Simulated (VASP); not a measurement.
Runs of VASP 6.6.1 on Al. The structure is that of space group Fd-3m (No. 227), or close to it. The cells are those of the table. This isn't the form of Al at room conditions, which is fcc.

| task | level | potentials or basis | cell | cutoff (eV) | gap on the mesh (eV) | pressure (GPa) |
| --- | --- | --- | --- | --- | --- | --- |
| electric field gradients | r2SCAN | VASP PAW PBE potentials, release 64 (Al) | a = 4.332 Å, angles 60.0°, 2 atoms | 440 | none | -1.9 |
| single point | r2SCAN | VASP PAW PBE potentials, release 64 (Al) | a = 4.275 Å, angles 60.0°, 2 atoms | 550 | none | (a) |
| electric field gradients | LDA | VASP PAW LDA potentials, release 64 (Al) | a = 4.275 Å, angles 60.0°, 2 atoms | 400 | none | -1.8 |
| single point | PBE | VASP PAW PBE potentials, release 64 (Al) | a = 4.275 Å, angles 60.0°, 2 atoms | 500 | none | 0.0 |
| single point | LDA | VASP PAW LDA potentials, release 64 (Al) | a = 4.275 Å, angles 60.0°, 2 atoms | 500 | none | -1.8 |
| single point | r2SCAN | VASP PAW PBE potentials, release 64 (Al) | a = 4.332 Å, angles 60.0°, 2 atoms | 550 | none | -1.9 |

Alike in all rows: no spin polarisation; k mesh 9 × 9 × 9; smearing fermi-dirac 0.08 eV.

Question: Fill in the values left out.

Answer: (a) -0.5.

Caveats: the PAW data sets were made with another functional, which shifts forces and pressure a little (at least some runs).

A gap of «none» marks levels without a gap at the run's occupations.

Run times: 6 timed runs behind this (inputs of 2 atoms) took 8.5 to 75 s of wall time each (median 25 s), on one MPI rank of Intel Xeon (Emerald Rapids) or Intel Xeon 8481C. Among them: PBE single point, 8.5 s; LDA single point, 14 s; r2SCAN single point (2 runs), 34 to 38 s each. Launch command: `mpirun -np 1 vasp_std > vasp.out`. The times give a sense of scale, and aren't a controlled comparison. The hosts were shared, so the times are rough.
